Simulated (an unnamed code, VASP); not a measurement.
**One calculation of Ti5Si, two programs**

```
Ti Si
1.0
     6.38129    0.00000    0.00000
     0.00000    6.38129    0.00000
     0.00000    0.00000    2.81668
Ti Si
5 1
Cartesian
  4.8062 4.8062 -0.1364
  1.5751 1.5751 -0.1364
  1.5751 4.8062 -0.1364
  4.8062 1.5751 -0.1364
  3.1906 3.1906 1.2716
  0.0000 0.0000 1.2722
```

Alike in both runs: functional PBE; k mesh 4 × 4 × 6; occupations gaussian, width 0.1 eV; no spin polarisation.

The unnamed code relaxed the structure, and its values are those at the end. VASP's run is a single point on that final structure, the one shown.

|  | VASP | unnamed code |
| --- | --- | --- |
| version | VASP 6.6.1 | unnamed code |
| potentials or method | VASP PAW PBE potentials, release 64 (Ti_sv, Si) | scalar-relativistic, plane waves, PAW |
| plane-wave cutoff (eV) | 550 | 420 |
| valence electrons in the cell | 64 | 64 |

|  | VASP | unnamed code | unnamed code less VASP |
| --- | --- | --- | --- |
| gap on the k mesh at the Fermi level (eV) | none | none | - |
| pressure (GPa) | -0.1 | 0.1 | +0.17 |
| rms of the force components (eV/Å) | 0.013 | 0.007 | -0.0060 |

A gap of «none» marks a metal or a gap that the smearing closes.

The k mesh is coarse, so the values compare programs but aren't converged.

How long it took:

|  | unnamed code | VASP |
| --- | --- | --- |
| wall time | 53 s | not given |
| run on | 1 thread | 4 cores (one MPI rank each) |
| processor | AMD EPYC 9R45 (Zen 5) | AMD EPYC 7R13 (Zen 3) |
| launch command | `dft run input.yaml --threads 1 --pin off --max-ram 2560MiB --backend cpu --events-out ev --progress --plain --runs-dir out` | `mpirun -np 4 vasp_std > vasp.out` |

Each time is that of a single run on a host shared with other jobs, which can slow it. The unnamed code's time covers its whole relaxation, of 18 steps. The unnamed code was a development build.
